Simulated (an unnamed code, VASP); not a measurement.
# Two plane-wave programs on PdRh2

The input INCAR:

```
SYSTEM = PdRh2
PREC = Accurate
ENCUT = 600
EDIFF = 1E-6
ISMEAR = 0
SIGMA = 0.1
LREAL = .FALSE.
LASPH = .TRUE.
NELM = 80
ALGO = Normal
ISIF = 3
LWAVE = .FALSE.
LCHARG = .FALSE.
GGA = PE
IBRION = 2
NSW = 90
EDIFFG = -0.04
```

The input KPOINTS:

```
regular mesh
0
G
  6 6 6
  0 0 0
```

The input POSCAR:

```
PdRh2
1.0
    0.0000000000      2.6932644158      2.6932644158
    2.6932644158      0.0000000000      2.6932644158
    2.6932644158      2.6932644158      0.0000000000
Pd Rh
1 2
Direct
    0.0000000000      0.0000000000      0.0000000000
    0.2500000000      0.2500000000      0.2500000000
    0.7500000000      0.7500000000      0.7500000000
```

Input for the unnamed code:

```yaml
crystal:
  lattice:
    - [0.0, 2.6932644158, 2.6932644158]
    - [2.6932644158, 0.0, 2.6932644158]
    - [2.6932644158, 2.6932644158, 0.0]
  atoms:
    - { symbol: Pd, position: [0.0, 0.0, 0.0] }
    - { symbol: Rh, position: [0.25, 0.25, 0.25] }
    - { symbol: Rh, position: [0.75, 0.75, 0.75] }
basis:
  ecutwfc: 420
kpoints:
  mp_grid: { grid: [6, 6, 6] }
hamiltonian:
  xc: pbe
scf:
  occupations: { method: gaussian, width: 0.1 }
  lower_state_search: "off"
output:
  forces: true
  stress: true
  eigenvalues: true
relax:
  adjacent_minimum: "off"
  f_tol: 0.04
  max_steps: 70
  cell: { stress_tol: 0.4 }
```

Alike in both runs: task relaxation of cell and atoms; functional PBE; k mesh 6 × 6 × 6; occupations gaussian, width 0.1 eV; no spin polarisation.

|  | VASP | unnamed code |
| --- | --- | --- |
| version | VASP 6.6.1 | unnamed code |
| potentials or method | VASP PAW PBE potentials, release 64 (Pd, Rh_pv) | scalar-relativistic, plane waves, PAW |
| plane-wave cutoff (eV) | 600 | 420 |
| valence electrons in the cell | 40 | 52 |

The unnamed code gave:

| Item | Value |
| --- | --- |
| gap on the k mesh at the Fermi level, each at its own relaxed structure (eV) | none |
| relaxed volume (Å³/atom) | 17.18 |
| relaxed length of the cell vector where the two differ most in proportion (Å) | 4.177 |

Question: Estimate VASP's values.

Answer: gap on the k mesh at the Fermi level, each at its own relaxed structure (eV): none; relaxed volume (Å³/atom): 17.20; relaxed length of the cell vector where the two differ most in proportion (Å): 4.179.

A gap of «none» marks a metal or a gap that the smearing closes. VASP's potentials hold 40 valence electrons a cell and the unnamed code's 52, so a difference there can come from the potentials and not from the codes.

Noted on VASP's run: the volume moved by over 15 %.

How long it took:

- unnamed code: 13 s of wall time on 1 thread of an Arm Neoverse V1, started by `dft run input.yaml --threads 1 --pin off --max-ram 2560MiB --backend cpu --events-out ev --progress --plain --runs-dir out`.

Each run was timed once on a host shared with other jobs, which can slow it. The unnamed code's time covers its whole relaxation, of 8 steps. The unnamed code was a development build. These times show the scale of the cost.
